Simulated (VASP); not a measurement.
# TiB2 (P6/mmm) in VASP: elastic constants with PBEsol

Aim: the elastic constants of TiB2 with PBEsol.

Program: VASP 6.6.1. These are calculated values, not measurements. Logs are shortened: lines on timing, memory, paths and dates and some standing lists are left out, and cuts for length are marked.

## 1. The cell of the first run

It takes space group P6/mmm (No. 191, hexagonal). The conventional cell has a = 2.995 Å, b = 2.995 Å, c = 3.152 Å, α = 90.00°, β = 90.00°, γ = 120.00°. Ti (site symmetry 6/mmm) has 12 B at 2.34 Å and 8 Ti at 3.00 to 3.15 Å within 3.2 Å. B (site symmetry -6m2) has 3 B at 1.73 Å and 6 Ti at 2.34 Å within 2.4 Å.

## 2. Elastic constants, PBEsol

File INCAR:

```
SYSTEM = TiB2
PREC = Accurate
ENCUT = 600
EDIFF = 1E-8
ISMEAR = -1
SIGMA = 0.05
LREAL = .FALSE.
LASPH = .TRUE.
NELM = 60
ALGO = Normal
ISIF = 3
LWAVE = .FALSE.
LCHARG = .FALSE.
GGA = PS
IBRION = 6
NFREE = 2
POTIM = 0.015
NSW = 1
```

File KPOINTS:

```
Automatic mesh
0
G
  16 16 14
  0 0 0
```

File POSCAR:

```
TiB2
1.0
    2.9951508120      0.0000000000      0.0000000000
   -1.4975754060      2.5938766913      0.0000000000
    0.0000000000      0.0000000000      3.1518280273
Ti B
1 2
Direct
    0.0000000000      0.0000000000      0.0000000000
    0.3333333333      0.6666666667      0.5000000000
    0.6666666667      0.3333333333      0.5000000000
```

Potentials or basis: VASP PAW PBE potentials, release 64 (Ti_sv, B).

On the command line:

```bash
cat potpaw_PBE.64/Ti_sv/POTCAR potpaw_PBE.64/B/POTCAR > POTCAR
mpirun -np 1 vasp_std > vasp.out
```

OUTCAR:

```text
SYSTEM = TiB2
   PREC = Accurate
   ENCUT = 600
   EDIFF = 1E-8
   ISMEAR = -1
   LREAL = .FALSE.
   LASPH = .TRUE.
   NELM = 60
   ISIF = 3
   GGA = PS
   IBRION = 6
   NFREE = 2
   POTIM = 0.015
   NSW = 1

 ion  position               nearest neighbor table
   1  0.000  0.000  0.000-   2 2.34   3 2.34   2 2.34   3 2.34   2 2.34   2 2.34   3 2.34   3 2.34
                             3 2.34   3 2.34   2 2.34   2 2.34
   2  0.333  0.667  0.500-   3 1.73   3 1.73   3 1.73   1 2.34   1 2.34   1 2.34   1 2.34   1 2.34
                             1 2.34
   3  0.667  0.333  0.500-   2 1.73   2 1.73   2 1.73   1 2.34   1 2.34   1 2.34   1 2.34   1 2.34
                             1 2.34

  LATTYP: Found a hexagonal cell.
 ALAT       =     2.9951508120
 C/A-ratio  =     1.0523102926

  Lattice vectors:

 A1 = (   2.9951508120,   0.0000000000,   0.0000000000)
 A2 = (  -1.4975754060,   2.5938766913,   0.0000000000)
 A3 = (   0.0000000000,   0.0000000000,   3.1518280273)

Analysis of symmetry for initial positions (statically):
=====================================================================
 Subroutine PRICEL returns:
 Original cell was already a primitive cell.

 Routine SETGRP: Setting up the symmetry group for a
 hexagonal supercell.

 Subroutine GETGRP returns: Found 24 space group operations
 (whereof 24 operations were pure point group operations)
 out of a pool of 24 trial point group operations.

The static configuration has the point symmetry D_6h.

Analysis of symmetry for dynamics (positions and initial velocities):
=====================================================================
 Subroutine PRICEL returns:
 Original cell was already a primitive cell.

 Routine SETGRP: Setting up the symmetry group for a
 hexagonal supercell.

 Subroutine GETGRP returns: Found 24 space group operations
 (whereof 24 operations were pure point group operations)
 out of a pool of 24 trial point group operations.

The dynamic configuration has the point symmetry D_6h.

 Subroutine INISYM returns: Found 24 space group operations
 (whereof 24 operations are pure point group operations),
 and found     1 'primitive' translations

----------------------------------------------------------------------------------------

                                     Primitive cell

  volume of cell :      24.4867

  direct lattice vectors                    reciprocal lattice vectors
     2.995150812  0.000000000  0.000000000     0.333873004  0.192761669  0.000000000
    -1.497575406  2.593876691  0.000000000     0.000000000  0.385523338  0.000000000
     0.000000000  0.000000000  3.151828027     0.000000000  0.000000000  0.317276194

  length of vectors
     2.995150812  2.995150812  3.151828027     0.385523338  0.385523338  0.317276194

  position of ions in fractional coordinates (direct lattice)
     0.000000000  0.000000000  0.000000000
     0.333333333  0.666666667  0.500000000
     0.666666667  0.333333333  0.500000000

  ion indices of the primitive-cell ions
   primitive index   ion index
                 1           1
                 2           2
                 3           3

----------------------------------------------------------------------------------------

 KPOINTS: Automatic mesh

Automatic generation of k-mesh.
 Grid dimensions read from file:
 generate k-points for:   16   16   14

 Generating k-lattice:

  Cartesian coordinates                     Fractional coordinates (reciprocal lattice)
     0.020867063  0.012047604  0.000000000     0.062500000  0.000000000  0.000000000
     0.000000000  0.024095209  0.000000000     0.000000000  0.062500000  0.000000000
     0.000000000  0.000000000  0.022662585     0.000000000  0.000000000  0.071428571

  Length of vectors
     0.024095209  0.024095209  0.022662585

  Shift w.r.t. Gamma in fractional coordinates (k-lattice)
     0.000000000  0.000000000  0.000000000

 Subroutine IBZKPT returns following result:
 ===========================================

 Found    240 irreducible k-points:

 Following reciprocal coordinates:
            Coordinates               Weight
  0.000000  0.000000  0.000000      1.000000
[... 68 lines left out ...]
   LHFCALC =     F    Hartree Fock is set to
   AEXX    =    0.0000 exact exchange contribution
   IVDW    =     0    specifies the selected vdW correction
   LEPSILON=     F    determine dielectric tensor
   LRPA    =     F    only Hartree local field effects (RPA)
 finite differences with symmetry
 non-spin polarized calculation
  energy-cutoff  :      600.00
  volume of cell :       24.49
 maximum number of plane-waves:       838
 NGX is ok and might be reduce to    24
   NGX = 11   NGY = 11   NGZ = 13

--------------------------------------- Ionic step        1  -------------------------------------------

 number of electron      18.0000003 magnetization

 Free energy of the ion-electron system (eV)
  ---------------------------------------------------
  ext. energy  EPLUGINS =         0.00000000
  ---------------------------------------------------
  free energy    TOTEN  =       -25.78161136 eV

  energy without entropy =      -25.77950069  energy(sigma->0) =      -25.78055603

------------------------ aborting loop because EDIFF is reached ----------------------------------------

  FORCE on cell =-STRESS in cart. coord.  units (eV):
  Direction    XX          YY          ZZ          XY          YZ          ZX
  --------------------------------------------------------------------------------------
  -------------------------------------------------------------------------------------
  Total        1.1229094      1.1229094      1.1053260      0.0000000     -0.0000000      0.0000000
  in kB       73.4724880     73.4724880     72.3219998      0.0000000     -0.0000000      0.0000000
  external PRESSURE =      73.0889920 kB  Pullay stress =       0.0000000 kB
[... 92 lines left out ...]
  FREE ENERGIE OF THE ION-ELECTRON SYSTEM (eV)
  ---------------------------------------------------
  free  energy   TOTEN  =       -25.7517292411 eV

  energy  without entropy=      -25.7497017236  energy(sigma->0) =      -25.75071548

[... ionic steps 4 to 18 ...]

--------------------------------------- Ionic step       19  -------------------------------------------

 number of electron      18.0000003 magnetization

------------------------ aborting loop because EDIFF is reached ----------------------------------------
[... 69 lines left out ...]
--------------------------------------- Ionic step       21  -------------------------------------------

 number of electron      18.0000003 magnetization

 Free energy of the ion-electron system (eV)
  ---------------------------------------------------
  ext. energy  EPLUGINS =         0.00000000
  ---------------------------------------------------
  free energy    TOTEN  =       -25.78038470 eV

  energy without entropy =      -25.77825869  energy(sigma->0) =      -25.77932170

 E-fermi :  10.4322     XC(G=0): -13.1009

 val. band max:       10.4023778295   @ k =   0.0625   0.0625   0.3571
 cond. band min:      10.4373249910   @ k =  -0.0000   0.0625   0.3571
 fundamental gap:      0.0349471615
 Fermi energy:        10.4322076302

 k-point     1 :       0.0000    0.0000    0.0000
  band No.  band energies     occupation
      1     -46.1429      2.00000
      2     -22.6059      2.00000
      3     -22.2713      2.00000
      4     -22.2713      2.00000
      5      -3.2808      2.00000
      6       7.6429      2.00000
      7       7.6429      2.00000
      8       8.1662      2.00000
      9       8.2826      2.00000
     10      12.4648      0.00000
     11      12.4648      0.00000
     12      14.4145      0.00000
     13      14.4145      0.00000
[... 354 lines left out ...]
  band No.  band energies     occupation
      1     -46.0849      2.00000
      2     -22.6373      2.00000
      3     -22.5337      2.00000
      4     -22.4245      2.00000
      5      -0.6524      2.00000
      6       3.6333      2.00000
      7       5.1770      2.00000
      8       7.4838      2.00000
      9      10.0288      1.99937
     10      10.7215      0.00613
     11      11.8083      0.00000
     12      13.7278      0.00000
     13      15.9796      0.00000

 [... further k-points ...]

------------------------ aborting loop because EDIFF is reached ----------------------------------------

  FORCE on cell =-STRESS in cart. coord.  units (eV):
  Direction    XX          YY          ZZ          XY          YZ          ZX
  --------------------------------------------------------------------------------------
  -------------------------------------------------------------------------------------
  Total        1.1250759      1.1250759      1.1073866      0.0000000      0.0000000      0.0000000
  in kB       73.6142482     73.6142482     72.4568238      0.0000000      0.0000000      0.0000000
  external PRESSURE =      73.2284401 kB  Pullay stress =       0.0000000 kB
[... 18 lines left out ...]
  FREE ENERGIE OF THE ION-ELECTRON SYSTEM (eV)
  ---------------------------------------------------
  free  energy   TOTEN  =       -25.7803847024 eV

  energy  without entropy=      -25.7782586882  energy(sigma->0) =      -25.77932170

 INTERNAL STRAIN TENSORS FROM STRAINED CELLS
 ============================================

 INTERNAL STRAIN TENSOR FOR ION    1 for displacements in x,y,z  (eV/Angst):
          X           Y           Z          XY          YZ          ZX
  --------------------------------------------------------------------------------
  x     0.00000    -0.00000     0.00000    -0.00000     0.00000    -0.00000
  y     0.00000     0.00000     0.00000     0.00000     0.00000     0.00000
  z     0.00000     0.00000    -0.00000     0.00000     0.00000     0.00000

 INTERNAL STRAIN TENSORS FROM DISPLACED ATOMS
 ============================================

 INTERNAL STRAIN TENSOR FOR ION    1 for displacements in x,y,z  (eV/Angst):
          X           Y           Z          XY          YZ          ZX
  --------------------------------------------------------------------------------
  x     0.00000     0.00000     0.00000     0.00000     0.00000     0.00000
  y     0.00000     0.00000     0.00000     0.00000     0.00000     0.00000
  z     0.00000     0.00000     0.00000     0.00000     0.00000     0.00000

 INTERNAL STRAIN TENSOR FOR ION    3 for displacements in x,y,z  (eV/Angst):
          X           Y           Z          XY          YZ          ZX
  --------------------------------------------------------------------------------
  x     0.00000     0.00000     0.00000     4.08728     0.00000     0.00000
  y     4.08728    -4.08728    -0.00000    -0.00000     0.00000     0.00000
  z     0.00000     0.00000     0.00000     0.00000     0.00000     0.00000

 Eigenvectors and eigenvalues of the dynamical matrix
 ----------------------------------------------------

   1 f  =   28.132954 THz   176.764561 2PiTHz  938.414323 cm-1   116.348495 meV
             X         Y         Z           dx          dy          dz
      0.000000  0.000000  0.000000     0.000000    0.000000   -0.000000
     -0.000000  1.729251  1.575914     0.707107    0.000005    0.000000
      1.497575  0.864626  1.575914    -0.707107   -0.000005    0.000000
[... 43 lines left out ...]
   9 f/i=    0.001535 THz     0.009648 2PiTHz    0.051218 cm-1     0.006350 meV
             X         Y         Z           dx          dy          dz
      0.000000  0.000000  0.000000     0.000000    0.000000   -0.829949
     -0.000000  1.729251  1.575914     0.000000    0.000000   -0.394452
      1.497575  0.864626  1.575914     0.000000    0.000000   -0.394452

--------------------------------------------------------------------------------------------------------

 ELASTIC MODULI CONTR FROM IONIC RELAXATION (kBar)
 Direction    XX          YY          ZZ          XY          YZ          ZX
 --------------------------------------------------------------------------------
 XX         -62.4430     62.4430      0.0000     -0.0000      0.0000      0.0000
 YY          62.4430    -62.4430     -0.0000      0.0000      0.0000      0.0000
 ZZ           0.0000     -0.0000     -0.0000      0.0000      0.0000      0.0000
 XY          -0.0000      0.0000      0.0000    -62.4430      0.0000      0.0000
 YZ           0.0000      0.0000      0.0000      0.0000      0.0000      0.0000
 ZX           0.0000      0.0000      0.0000      0.0000      0.0000      0.0000
 --------------------------------------------------------------------------------

 TOTAL ELASTIC MODULI (kBar)
 Direction    XX          YY          ZZ          XY          YZ          ZX
 --------------------------------------------------------------------------------
 XX        7233.1667    749.6306   1209.1914     -0.0000      0.0000      0.0000
 YY         749.6306   7233.1667   1209.1914      0.0000      0.0000     -0.0000
 ZZ        1209.1914   1209.1914   5112.4403      0.0000     -0.0000     -0.0000
 XY          -0.0000      0.0000      0.0000   3241.7681      0.0000      0.0000
 YZ           0.0000      0.0000     -0.0000      0.0000   3001.1074      0.0000
 ZX           0.0000      0.0000     -0.0000     -0.0000      0.0000   3001.1071
 --------------------------------------------------------------------------------
```

Wall time 87 min (1 thread of AMD EPYC 9755, shared host); peak memory 0.78 GiB.

Results:

| Item | Value |
| --- | --- |
| Voigt bulk modulus | 295 GPa |
| Highest phonon frequency at Γ | 938 cm⁻¹ |

Phonon frequencies in cm⁻¹ (negative: imaginary):
```
              q point                    frequencies
(0.000, 0.000, 0.000)  0 0 0 546 546 556 579 938 938
```

Elastic tensor in Voigt notation (GPa, in the Cartesian axes of the cell as first typed):
```
731  82 128   0   0   0
 82 731 128   0   0   0
128 128 519   0   0   0
  0   0   0 300   0   0
  0   0   0   0 300   0
  0   0   0   0   0 324
```

Clamped-ion elastic tensor (GPa):
```
737  76 128   0   0   0
 76 737 128   0   0   0
128 128 519   0   0   0
  0   0   0 300   0   0
  0   0   0   0 300   0
  0   0   0   0   0 330
```

On the elastic constants: the cell is under a pressure of 7.3 GPa, the mean of the first three numbers on the first "in kB" line of OUTCAR. VASP's IBRION = 6 tables leave the pressure out of the nine constants of the upper-left block (C11, C12, …, C33). This is a convention, and it matters only for a stressed cell: the moduli and the test of stability need the slopes of stress against strain, which include it. So 7.3 GPa was added to those nine, and the others, such as C44, are unchanged. That makes C11 731 GPa in place of 723, and the Voigt bulk modulus 295 GPa in place of 288. The table in the OUTCAR excerpt is as VASP printed it.

Caveat: the cell is under stress, which shifts elastic constants; the PAW data sets were made with another functional, which shifts forces and pressure a little.
